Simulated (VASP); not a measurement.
A run of VASP 6.6.1:

Contents of INCAR:

```
ALGO = Normal ; EDIFF = 1E-6
ENCUT = 500 ; GGA = PS
GGA_COMPAT = False ; ISIF = 2
ISMEAR = 0 ; LASPH = True
LCHARG = False ; LREAL = False
LWAVE = False ; NBANDS = 20
NELM = 120 ; PREC = Accurate
SIGMA = 0.05
```

File KPOINTS:

```
k-points
0
Gamma
  4 4 4
```

File POSCAR:

```
PbS2
1.0
    0.0000000000      3.5321560515      3.5321560515
    3.5321560515      0.0000000000      3.5321560515
    3.5321560515      3.5321560515      0.0000000000
Pb S
1 2
Direct
    0.0000000000      0.0000000000      0.0000000000
    0.2500000000      0.2500000000      0.2500000000
    0.7500000000      0.7500000000      0.7500000000
```

Potentials or basis: VASP PAW PBE potentials, release 64 (Pb_d, S).

Command:

```bash
$ cat potpaw_PBE.64/Pb_d/POTCAR potpaw_PBE.64/S/POTCAR > POTCAR
$ mpirun -np 1 vasp_std > vasp.out
```

Hardware: 1 thread of Intel Xeon 8481C, with other jobs on the host.

Problem. How long does it take, and how much memory?

Solution. Wall time 15 s on 1 thread of Intel Xeon 8481C, with other jobs on the host, peak memory 0.2 GiB. Counts: scf iterations 13, k points 8.
